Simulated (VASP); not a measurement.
# Si2Bi (Cmcm) in VASP: a series of runs

Si2Bi is run at these levels: PBE; tasks: single point, relaxation of cell and atoms.

All numbers are computed with VASP 6.6.1; they aren't measurements. Logs are shortened: lines on timing, memory, paths and dates and some standing lists are left out, and cuts for length are marked.

## Step 1: The cell of the first run

Symmetry: Cmcm, No. 63, orthorhombic system. Conventional cell: a = 8.961 Å, b = 5.083 Å, c = 4.717 Å, α = 90.00°, β = 90.00°, γ = 90.00°. Si (site symmetry m) has 5 Bi at 2.85 to 3.04 Å and 7 Si at 2.89 to 3.02 Å within 3.8 Å. Bi (site symmetry m2m) has 10 Si at 2.85 to 3.04 Å and 2 Bi at 2.97 Å within 3.8 Å.

The cell was generated, and may not be a known phase.

## Step 2: Single point, PBE

INCAR reads:

```
PREC     = Accurate       # precision mode
ENCUT    = 520            # plane-wave cutoff, eV
EDIFF    = 1E-7           # SCF threshold, eV
ISMEAR   = 0              # smearing method
SIGMA    = 0.1            # smearing width, eV
LREAL    = False          # projectors in reciprocal space
LASPH    = True           # aspherical terms in the spheres
NELM     = 80             # most SCF steps
ALGO     = Fast           # electronic algorithm
ISIF     = 2              # what is computed and relaxed
LWAVE    = False          # write WAVECAR
LCHARG   = False          # write CHGCAR
GGA      = PE             # functional
NBANDS   = 32             # bands
```

KPOINTS reads:

```
Automatic mesh
0
Gamma
  4 4 4
```

POSCAR reads:

```
Si2Bi
1.0
    4.4807133400     -2.5413660200      0.0000000000
    4.4807133400      2.5413660200      0.0000000000
    0.0000000000      0.0000000000      4.7168947500
Si Bi
4 2
Direct
    0.4756610700      0.8463439300      0.7500000000
    0.1536560700      0.5243389300      0.7500000000
    0.8463439300      0.4756610700      0.2500000000
    0.5243389300      0.1536560700      0.2500000000
    0.8224675700      0.1775324300      0.7500000000
    0.1775324300      0.8224675700      0.2500000000
```

Potentials or basis: VASP PAW PBE potentials, release 64 (Si, Bi_d).

Launch:

```bash
cat potpaw_PBE.64/Si/POTCAR potpaw_PBE.64/Bi_d/POTCAR > POTCAR
mpirun -np 1 vasp_std > vasp.out
```

OUTCAR:

```text
PREC = Accurate
   ENCUT = 520
   EDIFF = 1E-7
   ISMEAR = 0
   LREAL = False
   LASPH = True
   NELM = 80
   ISIF = 2
   GGA = PE

 ion  position               nearest neighbor table
   1  0.476  0.846  0.750-   6 2.85   6 2.85   2 2.89   5 2.89   4 2.92   4 2.92   5 2.96   2 3.00
                             2 3.00   3 3.02   3 3.02   5 3.04
   2  0.154  0.524  0.750-   6 2.85   6 2.85   1 2.89   5 2.89   3 2.92   3 2.92   5 2.96   1 3.00
                             1 3.00   4 3.02   4 3.02   5 3.04
   3  0.846  0.476  0.250-   5 2.85   5 2.85   4 2.89   6 2.89   2 2.92   2 2.92   6 2.96   4 3.00
                             4 3.00   1 3.02   1 3.02   6 3.04
   4  0.524  0.154  0.250-   5 2.85   5 2.85   3 2.89   6 2.89   1 2.92   1 2.92   6 2.96   3 3.00
                             3 3.00   2 3.02   2 3.02   6 3.04
   5  0.822  0.178  0.750-   3 2.85   4 2.85   3 2.85   4 2.85   1 2.89   2 2.89   1 2.96   2 2.96
                             6 2.97   6 2.97   1 3.04   2 3.04
   6  0.178  0.822  0.250-   1 2.85   2 2.85   1 2.85   2 2.85   3 2.89   4 2.89   4 2.96   3 2.96
                             5 2.97   5 2.97   3 3.04   4 3.04

  LATTYP: Found a base centered orthorhombic cell.
 ALAT       =     5.0827320400
 B/A-ratio  =     1.7631121628
 C/A-ratio  =     0.9280234946

  Lattice vectors:

 A1 = (  -4.4807133400,  -2.5413660200,   0.0000000000)
 A2 = (   4.4807133400,  -2.5413660200,   0.0000000000)
 A3 = (   0.0000000000,   0.0000000000,   4.7168947500)

Analysis of symmetry for initial positions (statically):
=====================================================================
 Subroutine PRICEL returns:
 Original cell was already a primitive cell.

 Routine SETGRP: Setting up the symmetry group for a
 base centered orthorhombic supercell.

 Subroutine GETGRP returns: Found  8 space group operations
 (whereof  4 operations were pure point group operations)
 out of a pool of  8 trial point group operations.

The static configuration has the point symmetry C_2h.
 The point group associated with its full space group is D_2h.

Analysis of symmetry for dynamics (positions and initial velocities):
=====================================================================
 Subroutine PRICEL returns:
 Original cell was already a primitive cell.

 Routine SETGRP: Setting up the symmetry group for a
 base centered orthorhombic supercell.

 Subroutine GETGRP returns: Found  8 space group operations
 (whereof  4 operations were pure point group operations)
 out of a pool of  8 trial point group operations.

The dynamic configuration has the point symmetry C_2h.
[... 110 lines left out ...]
   ISIF   =      2    stress and relaxation
   ISYM   =      2    0-nonsym 1-usesym 2-fastsym
   POTIM  = 0.5000    time-step for ionic-motion
   TEBEG  =    0.0;   TEEND  =   0.0 temperature during run
   PSTRESS=    0.0 pullay stress
   NELECT =      46.0000    total number of electrons
   NUPDOWN=      -1.0000    fix difference up-down
   EMIN   =  10.00;   EMAX   =-10.00  energy-range for DOS
   EFERMI =   0.00;   METHOD = LEGACY
   ISMEAR =     0;   SIGMA  =   0.10  broadening in eV -4-tet -1-fermi 0-gaus
   EFERMI_NEDOS =   21; number of points for ismear=-14 and -15
   IALGO  =     68    algorithm
   IMIX   =      4    mixing-type and parameters
     AMIX     =   0.40;   BMIX     =  1.00
     AMIX_MAG =   1.60;   BMIX_MAG =  1.00
  volume/ion in A,a.u.               =      17.90       120.82
  Fermi-wavevector in a.u.,A,eV,Ry     =   1.233940  2.331808 20.716327  1.522607
  Thomas-Fermi vector in A             =   2.368650
   LORBIT       =      0    0 simple, 1 ext, 2 COOP (PROOUT), +10 PAW based schemes
   GGA     = PE    functional components
   LHFCALC =     F    Hartree Fock is set to
   AEXX    =    0.0000 exact exchange contribution
   IVDW    =     0    specifies the selected vdW correction
   LEPSILON=     F    determine dielectric tensor
   LRPA    =     F    only Hartree local field effects (RPA)
 non-spin polarized calculation
 RMM-DIIS sequential band-by-band and
 Gauss-broadening in eV      SIGMA  =   0.10
  energy-cutoff  :      520.00
  volume of cell :      107.42
 maximum number of plane-waves:      2918
 NGX is ok and might be reduce to    40

 number of electron      45.9999997 magnetization

 Free energy of the ion-electron system (eV)
  ---------------------------------------------------
  ext. energy  EPLUGINS =         0.00000000
  ---------------------------------------------------
  free energy    TOTEN  =       -23.46281947 eV

  energy without entropy =      -23.43908651  energy(sigma->0) =      -23.45095299

 E-fermi :  10.5978     XC(G=0): -11.3266

 val. band max:       10.5743014244   @ k =   0.0000   0.0000   0.0000
 cond. band min:      10.6085336250   @ k =   0.5000   0.5000   0.5000
 fundamental gap:      0.0342322006
 Fermi energy:        10.5978190457

 k-point     1 :       0.0000    0.0000    0.0000
  band No.  band energies     occupation
      1     -12.9356      2.00000
      2     -12.8244      2.00000
      3     -12.7740      2.00000
      4     -12.7403      2.00000
      5     -12.6841      2.00000
      6     -12.6007      2.00000
[... 724 lines left out ...]
     31      14.0048      0.00000
     32      14.0048      0.00000

------------------------ aborting loop because EDIFF is reached ----------------------------------------

  FORCE on cell =-STRESS in cart. coord.  units (eV):
  Direction    XX          YY          ZZ          XY          YZ          ZX
  --------------------------------------------------------------------------------------
  -------------------------------------------------------------------------------------
  Total        9.9740208     13.6589659     15.4077771      0.0000000      0.0000000      0.0000000
  in kB      148.7579871    203.7172677    229.7999913      0.0000000      0.0000000      0.0000000
  external PRESSURE =     194.0917487 kB  Pullay stress =       0.0000000 kB

 VOLUME and BASIS-vectors are now :
 -----------------------------------------------------------------------------
  energy-cutoff  :      520.00
  volume of cell :      107.42
      direct lattice vectors                 reciprocal lattice vectors
     4.480713340 -2.541366020  0.000000000     0.111589375 -0.196744584  0.000000000
     4.480713340  2.541366020  0.000000000     0.111589375  0.196744584  0.000000000
     0.000000000  0.000000000  4.716894750     0.000000000  0.000000000  0.212003882

 POSITION                                       TOTAL-FORCE (eV/Angst)
 -----------------------------------------------------------------------------------
      5.92353      0.94204      3.53767         1.158469     -0.543283     -0.000000
      3.03790      0.94204      3.53767        -1.158469     -0.543283     -0.000000
      5.92353     -0.94204      1.17922         1.158469      0.543283      0.000000
      3.03790     -0.94204      1.17922        -1.158469      0.543283      0.000000
      4.48071     -1.63902      3.53767         0.000000      1.874998      0.000000
      4.48071      1.63902      1.17922         0.000000     -1.874998      0.000000
 -----------------------------------------------------------------------------------
    total drift:                                0.000000      0.000000     -0.000000

  FREE ENERGIE OF THE ION-ELECTRON SYSTEM (eV)
  ---------------------------------------------------
  free  energy   TOTEN  =       -23.4628194695 eV

  energy  without entropy=      -23.4390865139  energy(sigma->0) =      -23.45095299
```

OSZICAR:

```text
N       E                     dE             d eps       ncg     rms          rms(c)
DAV:   1     0.414027449553E+03    0.41403E+03   -0.21643E+04  1344   0.158E+03
DAV:   2     0.172910121189E+02   -0.39674E+03   -0.38213E+03  1368   0.429E+02
DAV:   3    -0.220789266599E+02   -0.39370E+02   -0.37403E+02  1672   0.135E+02
DAV:   4    -0.236407662535E+02   -0.15618E+01   -0.15489E+01  1648   0.267E+01
DAV:   5    -0.237117336606E+02   -0.70967E-01   -0.70912E-01  1872   0.586E+00    0.428E+00
RMM:   6    -0.235058325040E+02    0.20590E+00   -0.27656E-01  1633   0.332E+00    0.246E+00
RMM:   7    -0.234666678561E+02    0.39165E-01   -0.19758E-01  1579   0.190E+00    0.597E-01
RMM:   8    -0.234621059644E+02    0.45619E-02   -0.24501E-02  1727   0.138E+00    0.118E-01
RMM:   9    -0.234628130078E+02   -0.70704E-03   -0.10475E-02  2220   0.562E-01    0.121E-01
RMM:  10    -0.234627850079E+02    0.28000E-04   -0.12264E-03  1908   0.297E-01    0.665E-02
RMM:  11    -0.234628180730E+02   -0.33065E-04   -0.43783E-04  1954   0.144E-01    0.200E-02
RMM:  12    -0.234628188955E+02   -0.82252E-06   -0.89308E-05  1963   0.657E-02    0.121E-02
RMM:  13    -0.234628214546E+02   -0.25591E-05   -0.32731E-05  2353   0.335E-02    0.948E-03
RMM:  14    -0.234628202259E+02    0.12287E-05   -0.38225E-06  1816   0.159E-02    0.531E-03
RMM:  15    -0.234628190381E+02    0.11877E-05   -0.14000E-06  1879   0.961E-03    0.126E-03
RMM:  16    -0.234628192458E+02   -0.20768E-06   -0.42852E-07  1139   0.399E-03    0.139E-03
RMM:  17    -0.234628193777E+02   -0.13186E-06   -0.14923E-07   978   0.353E-03    0.797E-04
RMM:  18    -0.234628194695E+02   -0.91793E-07   -0.65726E-08   923   0.185E-03
   1 F= -.23462819E+02 E0= -.23450953E+02  d E =-.237330E-01
```

Wall time 2.1 min (1 thread of Oxide Virtual Turin-like, shared host); peak memory 0.22 GiB.

What came out:

| Property | Result |
| --- | --- |
| Free energy | -23.4628 eV |
| Pressure | 19.4 GPa |
| Largest force | 1.875 eV/Å |
| Band gap on the k mesh | zero (bands 23 and 24 overlap by 5.05 eV) |

Forces on the atoms (eV/Å):
```
Si   1.158 -0.543  0.000
Si  -1.158 -0.543  0.000
Si   1.158  0.543  0.000
Si  -1.158  0.543  0.000
Bi   0.000  1.875  0.000
Bi   0.000 -1.875  0.000
```

Stress tensor (GPa, compression positive):
```
14.88  0.00  0.00
 0.00 20.37  0.00
 0.00  0.00 22.98
```

Caveat: the stress differs along the axes, from 15 to 23 GPa; spin-orbit coupling is left out, which moves the levels of the heavy elements; forces of over 1 eV/Å act on the atoms, so gaps and moduli don't describe the material at rest.

## Step 3: Relaxation of cell and atoms, PBE

INCAR reads:

```
PREC = Accurate
ENCUT = 600
EDIFF = 1E-7
ISMEAR = 0
SIGMA = 0.1
LREAL = F
LASPH = T
NELM = 100
ALGO = Fast
ISIF = 3
LWAVE = F
LCHARG = F
GGA = PE
IBRION = 2
NSW = 90
EDIFFG = -0.04
```

KPOINTS reads:

```
regular mesh
0
Gamma
  4 4 4
```

POSCAR is that of step 2.

Potentials or basis: VASP PAW PBE potentials, release 64 (Si, Bi_d).

Launch:

```bash
cat potpaw_PBE.64/Si/POTCAR potpaw_PBE.64/Bi_d/POTCAR > POTCAR
mpirun -np 1 vasp_std > vasp.out
```

It took 53 min on 1 thread of Oxide Virtual Turin-like, shared host; peak memory 0.27 GiB.

Results (log left out):

- Free energy: -27.6065 eV
- Relaxed volume: 23.80 Å³/atom
- Relaxed cell: a = 6.531 Å, b = 6.531 Å, c = 4.842 Å, α = 90.00°, β = 90.00°, γ = 43.75°
- Space group after relaxing (to 0.1 Å): Cmcm (No. 63)
- Energy gained by relaxing: 690.5 meV/atom
- Ionic steps: 39
- Pressure after relaxing: 0.0 GPa
- Largest force after relaxing: 0.035 eV/Å
- Band gap on the k mesh: zero (bands 23 and 24 overlap by 2.71 eV)

Forces on the atoms (eV/Å):
```
Si   0.033  0.012  0.000
Si  -0.033  0.012  0.000
Si   0.033 -0.012  0.000
Si  -0.033 -0.012  0.000
Bi   0.000  0.009  0.000
Bi   0.000 -0.009  0.000
```

Stress tensor (GPa, compression positive):
```
 0.09  0.00  0.00
 0.00 -0.14  0.00
 0.00  0.00 -0.03
```

Step by step:
```
step  energy change (eV)  largest force (eV/Å)  pressure (GPa)  volume (Å³)
   1              0.0000                1.8746           19.45       107.42
   2             -1.1979                0.3109           -5.35       144.82
   3             -1.4307                0.5133           -0.84       131.32
   4             -1.4304                0.5287           -0.61       130.81
   5             -1.5111                0.5463           -0.35       129.73
   6             -1.7285                0.7065            1.16       126.52
   7             -2.0655                0.7101            4.99       120.14
   8             -2.0917                0.7173            4.93       120.16
   9             -2.1653                0.7354            4.78       120.22
  10             -2.2877                0.8088            4.60       120.32
  11             -2.4515                0.7625            4.82       120.41
  12             -2.4823                0.8236            6.92       120.22
  13             -2.6731                0.4957            4.33       124.19
  14             -2.8408                0.3513            0.06       133.17
  15             -2.8459                0.3593           -0.61       134.86
  16             -2.8868                0.3911           -0.75       135.08
  17             -3.0348                0.4525           -1.52       135.69
  18             -3.2165                0.4627           -2.06       136.63
  19             -3.2675                0.4779           -1.98       136.86
  20             -3.2914                0.4811           -1.76       136.60
  21             -3.3282                0.4914           -1.09       135.88
  22             -3.3306                0.4948           -0.84       135.64
  23             -3.3707                0.4955           -0.61       135.26
  24             -3.4674                0.4966            0.18       134.10
  25             -3.5388                0.4687            2.35       131.68
  26             -3.5894                0.4638            1.65       133.28
  27             -3.6476                0.4506            0.13       137.50
  28             -3.7185                0.4563           -0.65       139.43
  29             -3.8193                0.4152           -2.55       145.28
  30             -3.8824                0.3611           -1.94       144.20
  31             -4.0017                0.2136           -0.39       140.95
  32             -3.7232                0.6590            4.79       134.53
  33             -4.0127                0.1338            0.35       139.94
  34             -4.0993                0.0441            1.37       139.03
  35             -4.1133                0.0566            1.97       138.52
  36             -4.1396                0.0167            0.57       141.39
  37             -4.1423                0.0291           -0.03       142.75
  38             -4.1423                0.0283            0.01       142.66
  39             -4.1433                0.0350           -0.03       142.81
```

Final structure:
```
CELL_PARAMETERS angstrom
6.06047 -2.43343 0.00000
6.06047 2.43343 0.00000
0.00000 0.00000 4.84182
ATOMIC_POSITIONS crystal
Si 0.52013 0.00774 0.75000
Si 0.99226 0.47987 0.75000
Si 0.00774 0.52013 0.25000
Si 0.47987 0.99226 0.25000
Bi 0.70556 0.29444 0.75000
Bi 0.29444 0.70556 0.25000
```

Levels at points of the mesh, in eV from the Fermi level:
```csv
k point,band 21,band 22,band 23,band 24,band 25,band 26
"(0.00, 0.00, 0.00)",-1.00,-0.80,-0.67,0.99,1.09,3.13
"(0.50, 0.00, 0.00)",-1.04,-0.38,-0.29,0.99,1.20,1.29
"(0.50, 0.50, 0.00)",-1.15,-0.92,-0.91,-0.87,1.02,1.41
"(0.00, 0.00, 0.50)",-1.39,-1.39,0.39,0.39,1.91,1.91
"(0.50, 0.00, 0.50)",-0.17,-0.17,1.84,1.84,1.97,1.97
"(0.50, 0.50, 0.50)",-1.23,-1.23,-0.41,-0.41,1.40,1.95
```

Caveat: the volume moved by over 15 % at a fixed basis, so the end points are rough; spin-orbit coupling is left out, which moves the levels of the heavy elements.

The gap in the log of VASP goes by the Fermi energy; the results here count the filled bands.